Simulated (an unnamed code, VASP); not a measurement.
This is a calculation of BiS for the unnamed code.

input.yaml

```yaml
crystal:
  lattice:
    - [2.10927087, 1.2177881, 3.50048748]
    - [-2.10927087, 1.2177881, 3.50048748]
    - [0.0, -2.43557621, 3.50048748]
  atoms:
    - { symbol: Bi, position: [0.00889, 0.001801, 0.00096] }
    - { symbol: S, position: [0.513944, 0.484065, 0.506398] }
kpoints:
  mp_grid: { grid: [8, 8, 8] }
scf:
  occupations: { method: fermi_dirac, width: 0.05 }
hamiltonian:
  xc: pbe
  pseudopotentials: { kind: all_electron, lapw: { basis_error: 0.001 } }
output:
  forces: true
  stress: true
  eigenvalues: true
  populations: true
```

Potentials or basis: all-electron LAPW, scalar-relativistic.

The run is started by

```bash
$ dft run input.yaml --threads 1 --pin off --max-ram 3072MiB --backend cpu --events-out ev --progress --plain --runs-dir out
```

Set up the same calculation for VASP 6.6.1. Potentials there: VASP PAW PBE potentials, release 64 (Bi_d, S).

As run (the cutoff follows the program's own potentials):

File INCAR:

```
SYSTEM = BiS
PREC = Accurate
ENCUT = 520
EDIFF = 1E-6
ISMEAR = -1
SIGMA = 0.05
LREAL = .False.
LASPH = .True.
NELM = 60
ALGO = Normal
ISIF = 2
LWAVE = .False.
LCHARG = .False.
GGA = PE
NBANDS = 18
```

File KPOINTS:

```
regular mesh
0
Gamma
  8 8 8
  0 0 0
```

The input POSCAR:

```
BiS
1.0
    2.1092708700      1.2177881000      3.5004874800
   -2.1092708700      1.2177881000      3.5004874800
    0.0000000000     -2.4355762100      3.5004874800
Bi S
1 1
Direct
    0.0088900000      0.0018010000      0.0009600000
    0.5139440000      0.4840650000      0.5063980000
```

Potentials or basis: VASP PAW PBE potentials, release 64 (Bi_d, S).

Run with:

```bash
$ cat potpaw_PBE.64/Bi_d/POTCAR potpaw_PBE.64/S/POTCAR > POTCAR
$ mpirun -np 1 vasp_std > vasp.out
```

Both were run:

|  | VASP | unnamed code | unnamed code less VASP |
| --- | --- | --- | --- |
| gap on the k mesh at the Fermi level (eV) | none | none | - |
| pressure (GPa) | -1.3 | -1.2 | +0.08 |
| traceless stress, the component that is largest in VASP (GPa) | 0.36 | 0.36 | +0.002 |
| rms of the force components (eV/Å) | 0.040 | 0.040 | -0.0004 |

Atom by atom the forces differ by 0.000 eV/Å (rms over components). A gap of «none» marks a metal or a gap that the smearing closes. The unnamed code ran all-electron here, and VASP with PAW potentials.

Spin-orbit coupling is off throughout.

Run times:

- unnamed code: 120 s of wall time on 1 thread of an Arm Neoverse V1, started by `dft run input.yaml --threads 1 --pin off --max-ram 3072MiB --backend cpu --events-out ev --progress --plain --runs-dir out`.

Each run was timed once on a host shared with other jobs, which can slow it. A run may also have computed things that aren't shown. The unnamed code was a development build. These times show the scale of the cost.
